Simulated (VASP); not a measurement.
# W24CSe48 (a cell with a defect) in VASP: single point with PBE

Aim: the single point of W24CSe48 (a cell with a defect) with PBE.

Program: VASP 6.6.1. These are calculated values, not measurements. Logs are shortened: lines on timing, memory, paths and dates and some standing lists are left out, and cuts for length are marked.

## Step 1: The cell of the first run

The cell holds a defect, 73 atoms: a = 11.258 Å, b = 11.258 Å, c = 12.826 Å, α = 90.00°, β = 90.00°, γ = 120.00°.

## Step 2: Single point, PBE

Input file INCAR:

```
  PREC = Accurate
  ENCUT = 520
  EDIFF = 1E-6
  ISMEAR = -1
  SIGMA = 0.01
  LREAL = Auto
  LASPH = T
  NELM = 120
  ALGO = Normal
  ISIF = 2
  LWAVE = F
  LCHARG = F
  GGA = PE
  NBANDS = 356
  GGA_COMPAT = F
  NCORE = 4
```

Input file KPOINTS:

```
Automatic mesh
0
Gamma
  1 1 1
  0.25 0.25 0.25
```

Input file POSCAR:

```
W24CSe48
1.0
    9.7497821000      5.6290394300      0.0000000000
   -9.7497821900      5.6290392600      0.0000000000
    0.0000000000      0.0000000000     12.8261208300
W Se C
24 48 1
Direct
   -0.0028161913      0.1745858230      0.7495192138
    0.1643007234      0.0096381899      0.7501816900
    0.3301827237      0.3406752628      0.7475338902
    0.0028560068      0.3266051879      0.2501304987
    0.1702512103      0.1595357898      0.2509973236
    0.3298812110     -0.0119019145      0.2551207839
   -0.0019921434      0.6749659539      0.7502486627
    0.1637922581      0.5079379959      0.7500177277
    0.3334232205      0.8423559201      0.7508125120
    0.0017229211      0.8261242096      0.2526069295
    0.1694485174      0.6591053007      0.2515221120
    0.3353557760      0.4927496480      0.2516317321
    0.5002166612      0.1771315929      0.7440412519
    0.6638169323      0.0078447336      0.7486100534
    0.8307742851      0.3409869256      0.7479702653
    0.5013436859      0.3280957085      0.2523705369
    0.6708438137      0.1588510365      0.2502154816
    0.8360011619     -0.0070696796      0.2503795998
    0.4977371599      0.6741347370      0.7494764884
    0.6651137894      0.5090949133      0.7460268874
    0.8303091578      0.8406926641      0.7498615620
    0.5031451443      0.8271091973      0.2511490452
    0.6697602285      0.6597557937      0.2510821505
    0.8360854877      0.4928304272      0.2509193577
   -0.0041019052      0.3405705126      0.8812449337
    0.1636956405      0.1757908836      0.8818133830
    0.3373687099      0.0175257668      0.8845557554
    0.0027174399      0.1601776754      0.3823101361
    0.1668210403     -0.0071055133      0.3857577100
    0.3353250066      0.3266200911      0.3842107107
   -0.0019129107      0.3412201907      0.6171714040
    0.1631237076      0.1735612726      0.6171512108
    0.3293280945      0.0063629279      0.6177755617
    0.0038818901      0.1598345021      0.1186271376
    0.1680637601     -0.0087861409      0.1202280893
    0.3360534993      0.3268487777      0.1188227540
   -0.0024584431      0.8414676918      0.8817256714
    0.1646652506      0.6753608629      0.8821912057
    0.3306631911      0.5067271212      0.8808965820
    0.0027355625      0.6589803765      0.3834984143
    0.1687272824      0.4922412772      0.3831710355
    0.3359192594      0.8236709729      0.3849971527
   -0.0022465189      0.8416300765      0.6185041530
    0.1654611366      0.6758349981      0.6188927350
    0.3297769544      0.5082267840      0.6171870751
    0.0033030852      0.6603458657      0.1195852604
    0.1701961898      0.4935628992      0.1186620663
    0.3357652137      0.8260353425      0.1200235067
    0.4975689292      0.3397078596      0.8797893884
    0.6623214017      0.1750644593      0.8788660383
    0.8298861160      0.0077351265      0.8813515130
    0.5028692717      0.1591379985      0.3822072991
    0.6704398205     -0.0063094577      0.3830080088
    0.8362850423      0.3258770169      0.3823571495
    0.4972363763      0.3428897442      0.6140243106
    0.6660741287      0.1742656999      0.6142373914
    0.8308466929      0.0073057237      0.6176070774
    0.4931055529      0.1550034312      0.1248515448
    0.6696121879     -0.0076322809      0.1178908276
    0.8363484307      0.3268969395      0.1180625865
    0.4989379277      0.8407945856      0.8823262427
    0.6632954776      0.6721993627      0.8809385277
    0.8293921722      0.5070134756      0.8803238446
    0.5032336111      0.6601695226      0.3828625245
    0.6706481048      0.4938909192      0.3836669766
    0.8352053604      0.8268361401      0.3834009569
    0.4969239989      0.8405369012      0.6175219386
    0.6644452454      0.6759292907      0.6162828266
    0.8328154404      0.5087468599      0.6160685764
    0.5029128851      0.6596615103      0.1194566947
    0.6695904067      0.4932106654      0.1194051592
    0.8366931680      0.8261886179      0.1189761129
    0.4210410618      0.1702562760     -0.0077687558
```

Potentials or basis: VASP PAW PBE potentials, release 64 (W_sv, Se, C).

Run with:

```bash
$ cat potpaw_PBE.64/W_sv/POTCAR potpaw_PBE.64/Se/POTCAR potpaw_PBE.64/C/POTCAR > POTCAR
$ mpirun -np 4 vasp_std > vasp.out
```

OUTCAR:

```text
PREC = Accurate
   ENCUT = 520
   EDIFF = 1E-6
   ISMEAR = -1
   LREAL = Auto
   LASPH = T
   NELM = 120
   ISIF = 2
   GGA = PE

 ion  position               nearest neighbor table
   1  0.997  0.175  0.750-  26 2.52  25 2.52  31 2.53  57 2.53  32 2.53  51 2.53   2 3.24  15 3.24
                             3 3.25   8 3.25  14 3.25  21 3.26
   2  0.164  0.010  0.750-  32 2.52  26 2.52  43 2.53  37 2.53  33 2.53  27 2.57   3 3.23   1 3.24
                            21 3.26   7 3.26  13 3.28   9 3.28
   3  0.330  0.341  0.748-  32 2.52  45 2.52  39 2.53  55 2.53  26 2.54  49 2.54   2 3.23   1 3.25
                            19 3.25  13 3.25   8 3.25  20 3.27
   4  0.003  0.327  0.250-  54 2.53  28 2.53  47 2.53  60 2.53  34 2.53  41 2.53  17 3.24  11 3.24
                            12 3.24  24 3.25  18 3.25   5 3.26
   5  0.170  0.160  0.251-  35 2.52  36 2.53  34 2.53  28 2.53  30 2.53  29 2.54  16 3.23   6 3.23
                            12 3.25  10 3.25  18 3.26   4 3.26
   6  0.330  0.988  0.255-  58 2.50  29 2.51  42 2.52  35 2.53  52 2.53  48 2.54  10 3.20  11 3.21
                             5 3.23  22 3.26  16 3.32  17 3.32
   7  0.998  0.675  0.750-  37 2.52  63 2.52  44 2.52  38 2.53  43 2.53  69 2.54   8 3.24  20 3.25
                            21 3.25  15 3.26   2 3.26   9 3.27
   8  0.164  0.508  0.750-  44 2.52  39 2.52  45 2.53  25 2.53  31 2.53  38 2.53   7 3.24  15 3.25
                             1 3.25   3 3.25  19 3.26   9 3.26
   9  0.333  0.842  0.751-  67 2.52  61 2.52  33 2.53  44 2.53  38 2.53  27 2.60  14 3.22  19 3.24
[... 66 lines left out ...]
  60  0.836  0.327  0.118-   4 2.53  17 2.53  24 2.53
  61  0.499  0.841  0.882-   9 2.52  19 2.53  14 2.54
  62  0.663  0.672  0.881-  19 2.52  21 2.53  20 2.53
  63  0.829  0.507  0.880-   7 2.52  15 2.53  20 2.54
  64  0.503  0.660  0.383-  23 2.53  22 2.53  12 2.53
  65  0.671  0.494  0.384-  24 2.53  16 2.53  23 2.53
  66  0.835  0.827  0.383-  10 2.52  23 2.53  18 2.53
  67  0.497  0.841  0.618-   9 2.52  14 2.52  19 2.53
  68  0.664  0.676  0.616-  20 2.51  21 2.53  19 2.53
  69  0.833  0.509  0.616-  20 2.52  15 2.53   7 2.54
  70  0.503  0.660  0.119-  23 2.53  22 2.53  12 2.53
  71  0.670  0.493  0.119-  23 2.52  24 2.52  16 2.54
  72  0.837  0.826  0.119-  18 2.53  10 2.53  23 2.53
  73  0.421  0.170  0.992-  58 1.93  27 2.03  49 2.19

  LATTYP: Found a hexagonal cell.
 ALAT       =    11.2580786950
 C/A-ratio  =     1.1392815042

  Lattice vectors:

 A1 = (   9.7497821000,   5.6290394300,   0.0000000000)
 A2 = (  -9.7497821900,   5.6290392600,   0.0000000000)
 A3 = (   0.0000000000,   0.0000000000,  12.8261208300)

Analysis of symmetry for initial positions (statically):
=====================================================================
 Subroutine PRICEL returns:
 Original cell was already a primitive cell.

 Routine SETGRP: Setting up the symmetry group for a
 hexagonal supercell.

 Subroutine GETGRP returns: Found  1 space group operations
 (whereof  1 operations were pure point group operations)
 out of a pool of 24 trial point group operations.

The static configuration has the point symmetry C_1 .

Analysis of symmetry for dynamics (positions and initial velocities):
=====================================================================
 Subroutine PRICEL returns:
 Original cell was already a primitive cell.

 Routine SETGRP: Setting up the symmetry group for a
 hexagonal supercell.

 Subroutine GETGRP returns: Found  1 space group operations
 (whereof  1 operations were pure point group operations)
 out of a pool of 24 trial point group operations.

The dynamic configuration has the point symmetry C_1 .

 Subroutine INISYM returns: Found  1 space group operations
 (whereof  1 operations are pure point group operations),
 and found     1 'primitive' translations

----------------------------------------------------------------------------------------

                                     Primitive cell

  volume of cell :    1407.8439

  direct lattice vectors                    reciprocal lattice vectors
[... 180 lines left out ...]
 ===========================================

 Found      6 irreducible k-points:

 Following reciprocal coordinates:
            Coordinates               Weight
  0.250000  0.250000  0.250000      2.000000
 -0.250000  0.500000  0.250000      2.000000
  0.500000  0.250000  0.250000      2.000000
 -0.250000 -0.250000  0.250000      2.000000
  0.250000  0.500000  0.250000      2.000000
  0.500000 -0.250000  0.250000      2.000000
   k-points           NKPTS =      6   k-points in BZ     NKDIM =      6   number of bands    NBANDS=    356
   number of dos      NEDOS =    301   number of ions     NIONS =     73
   total plane-waves  NPLWV = 677376
   dimension x,y,z NGX =    84 NGY =   84 NGZ =   96
   dimension x,y,z NGXF=   168 NGYF=  168 NGZF=  192
   ions per type =              24  48   1
   NGX,Y,Z   is equivalent  to a cutoff of  12.40, 12.40, 12.44 a.u.
   NGXF,Y,Z  is equivalent  to a cutoff of  24.81, 24.81, 24.89 a.u.
 SYSTEM =  unknown system
   PREC   = accura    normal or accurate (medium, high low for compatibility)
   ISTART =      0    job   : 0-new  1-cont  2-samecut
   ICHARG =      2    charge: 1-file 2-atom 10-const
   ISPIN  =      1    spin polarized calculation?
   LNONCOLLINEAR =      F non collinear calculations
   LSORBIT =      F    spin-orbit coupling
   LASPH  =      T    aspherical Exc in radial PAW
   ENCUT  =  520.0 eV  38.22 Ry    6.18 a.u.  20.93 20.93 23.85*2*pi/ulx,y,z
   NELM   =    120;   NELMIN=  2; NELMDL= -5     # of ELM steps
   EDIFF  = 0.1E-05   stopping-criterion for ELM
   LREAL  =      T    real-space projection
   EDIFFG = 0.1E-04   stopping-criterion for IOM
   NSW    =      0    number of steps for IOM
   IBRION =     -1    ionic relax: 0-MD 1-quasi-New 2-CG
   NFREE  =      0    steps in history (QN), initial steepest desc. (CG)
   ISIF   =      2    stress and relaxation
   ISYM   =      2    0-nonsym 1-usesym 2-fastsym
   POTIM  = 0.5000    time-step for ionic-motion
   TEBEG  =    0.0;   TEEND  =   0.0 temperature during run
   PSTRESS=    0.0 pullay stress
   NELECT =     628.0000    total number of electrons
   NUPDOWN=      -1.0000    fix difference up-down
   EMIN   =  10.00;   EMAX   =-10.00  energy-range for DOS
   EFERMI =   0.00;   METHOD = LEGACY
   ISMEAR =    -1;   SIGMA  =   0.01  broadening in eV -4-tet -1-fermi 0-gaus
   EFERMI_NEDOS =   21; number of points for ismear=-14 and -15
   IALGO  =     38    algorithm
   IMIX   =      4    mixing-type and parameters
     AMIX     =   0.40;   BMIX     =  1.00
     AMIX_MAG =   1.60;   BMIX_MAG =  1.00
  volume/ion in A,a.u.               =      19.29       130.15
  Fermi-wavevector in a.u.,A,eV,Ry     =   1.250863  2.363789 21.288480  1.564659
  Thomas-Fermi vector in A             =   2.384838
   LORBIT       =      0    0 simple, 1 ext, 2 COOP (PROOUT), +10 PAW based schemes
   GGA     = PE    functional components
   LHFCALC =     F    Hartree Fock is set to
   AEXX    =    0.0000 exact exchange contribution
   IVDW    =     0    specifies the selected vdW correction
   LEPSILON=     F    determine dielectric tensor
   LRPA    =     F    only Hartree local field effects (RPA)
 non-spin polarized calculation
  energy-cutoff  :      520.00
  volume of cell :     1407.84
 maximum number of plane-waves:     37935
   NGX = 41   NGY = 41   NGZ = 47

 number of electron     627.9999970 magnetization

 Free energy of the ion-electron system (eV)
  ---------------------------------------------------
  ext. energy  EPLUGINS =         0.00000000
  ---------------------------------------------------
  free energy    TOTEN  =      -519.75368938 eV

  energy without entropy =     -519.75368938  energy(sigma->0) =     -519.75368938

 E-fermi :   7.4568     XC(G=0): -11.0152

 val. band max:        7.1777037248   @ k =  -0.2500   0.5000   0.2500
 cond. band min:       7.7019803356   @ k =   0.2500   0.5000   0.2500
 fundamental gap:      0.5242766108
 Fermi energy:         7.4568113145

 k-point     1 :       0.2500    0.2500    0.2500
  band No.  band energies     occupation
      1     -67.5758      2.00000
      2     -67.5699      2.00000
      3     -67.5590      2.00000
      4     -67.5578      2.00000
      5     -67.5546      2.00000
      6     -67.5485      2.00000
[... 1963 lines left out ...]
    325       8.5870      0.00000
    326       8.6009      0.00000
 [bands above 326 left out]

------------------------ aborting loop because EDIFF is reached ----------------------------------------

  FORCE on cell =-STRESS in cart. coord.  units (eV):
  Direction    XX          YY          ZZ          XY          YZ          ZX
  --------------------------------------------------------------------------------------
  -------------------------------------------------------------------------------------
  Total       56.6340022     56.1106381     47.6824580      1.1972066     -3.6312887     -0.3895542
  in kB       64.4515428     63.8559355     54.2643617      1.3624644     -4.1325379     -0.4433268
  external PRESSURE =      60.8572800 kB  Pullay stress =       0.0000000 kB

 VOLUME and BASIS-vectors are now :
 -----------------------------------------------------------------------------
  energy-cutoff  :      520.00
  volume of cell :     1407.84
      direct lattice vectors                 reciprocal lattice vectors
     9.749782100  5.629039430  0.000000000     0.051283196  0.088825103  0.000000000
    -9.749782190  5.629039260  0.000000000    -0.051283198  0.088825103  0.000000000
     0.000000000  0.000000000 12.826120830     0.000000000  0.000000000  0.077965896

 POSITION                                       TOTAL-FORCE (eV/Angst)
 -----------------------------------------------------------------------------------
      8.02015      6.59594      9.61342         0.007754     -0.039697      0.003748
      1.50793      0.97911      9.62192         0.044797      0.008267      0.045904
     -0.10230      3.77629      9.58796         0.019669     -0.031420      0.022041
     -3.15648      1.85455      3.20820        -0.033135      0.038001     -0.005271
      0.10447      1.85638      3.21932        -0.030274      0.009715      0.027269
     -6.41747      7.41896      3.27221        -0.023865      0.007360      0.009486
[... 65 lines left out ...]
      0.10242      9.36043      1.52600        -0.031774     -0.034593     -0.042559
      2.44510      3.32844     12.72648         0.247565     -0.126963     -0.095567
 -----------------------------------------------------------------------------------
    total drift:                               -0.006946      0.004768      0.011613

  FREE ENERGIE OF THE ION-ELECTRON SYSTEM (eV)
  ---------------------------------------------------
  free  energy   TOTEN  =      -519.7536893844 eV

  energy  without entropy=     -519.7536893844  energy(sigma->0) =     -519.75368938
```

It took 23 min on 4 MPI ranks of AMD EPYC 7R43 (Zen 3), shared host; peak memory 0.73 GiB.

What came out:

| Property | Result |
| --- | --- |
| Free energy | -519.7537 eV |
| Pressure | 6.1 GPa |
| Largest force | 0.294 eV/Å |
| Band gap on the k mesh | 0.52 eV |

Forces on the atoms (eV/Å):
```
W    0.008 -0.040  0.004
W    0.045  0.008  0.046
W    0.020 -0.031  0.022
W   -0.033  0.038 -0.005
W   -0.030  0.010  0.027
W   -0.024  0.007  0.009
W    0.032  0.024 -0.033
W    0.026  0.013  0.014
W    0.006 -0.118 -0.054
W   -0.031  0.024 -0.035
W   -0.017  0.025 -0.026
W   -0.042  0.028  0.011
W    0.036 -0.020  0.019
W    0.034  0.001 -0.003
W    0.034 -0.026 -0.031
W   -0.056  0.009 -0.001
W   -0.050  0.068  0.007
W   -0.011 -0.003 -0.006
W    0.003 -0.018  0.022
W    0.068 -0.038  0.053
W    0.003 -0.003  0.008
W   -0.007 -0.016  0.005
W   -0.035  0.029  0.017
W   -0.015 -0.019 -0.019
Se   0.019  0.044  0.049
Se   0.010  0.040  0.039
Se   0.044  0.023  0.015
Se  -0.021 -0.028  0.034
Se  -0.031 -0.027  0.065
Se  -0.031 -0.019  0.052
Se   0.023  0.038 -0.042
Se   0.030  0.036 -0.043
Se   0.017  0.049 -0.062
Se  -0.024 -0.032 -0.041
Se  -0.041 -0.006 -0.039
Se  -0.062 -0.028 -0.009
Se   0.023  0.027  0.056
Se   0.019  0.042  0.041
Se   0.024  0.031  0.038
Se  -0.040 -0.034  0.051
Se  -0.029 -0.037  0.051
Se  -0.032 -0.003  0.052
Se   0.035  0.014 -0.053
Se   0.032  0.028 -0.053
Se   0.046  0.022 -0.027
Se  -0.032 -0.021 -0.041
Se  -0.026 -0.034 -0.052
Se  -0.034 -0.051 -0.027
Se   0.031  0.035  0.051
Se   0.024  0.051  0.039
Se   0.023  0.034  0.038
Se  -0.030 -0.021  0.044
Se  -0.034 -0.034  0.044
Se  -0.043 -0.028  0.059
Se   0.012  0.018 -0.076
Se   0.026  0.014 -0.059
Se   0.013  0.031 -0.055
Se  -0.047  0.006  0.008
Se  -0.023 -0.038 -0.039
Se  -0.031 -0.036 -0.052
Se   0.013  0.033  0.033
Se   0.035  0.036  0.033
Se   0.023  0.053  0.054
Se  -0.018 -0.036  0.046
Se  -0.048 -0.017  0.046
Se  -0.030 -0.022  0.060
Se   0.012  0.052 -0.055
Se   0.031  0.031 -0.045
Se   0.020  0.038 -0.027
Se  -0.033 -0.031 -0.051
Se  -0.021 -0.034 -0.062
Se  -0.032 -0.035 -0.043
C    0.248 -0.127 -0.096
```

Stress tensor (GPa, compression positive):
```
 6.45  0.14 -0.04
 0.14  6.39 -0.41
-0.04 -0.41  5.43
```

Levels at points of the mesh, in eV from the valence-band top:
| k point | band 310 | band 311 | band 312 | band 313 | band 314 | band 315 | band 316 | band 317 | band 318 | band 319 |
| --- | --- | --- | --- | --- | --- | --- | --- | --- | --- | --- |
| (0.25, 0.25, 0.25) | -1.09 | -1.05 | -0.91 | -0.72 | -0.02 | 0.55 | 0.75 | 0.91 | 0.96 | 1.01 |

Caveat: spin-orbit coupling is left out, which moves the levels of the heavy elements.
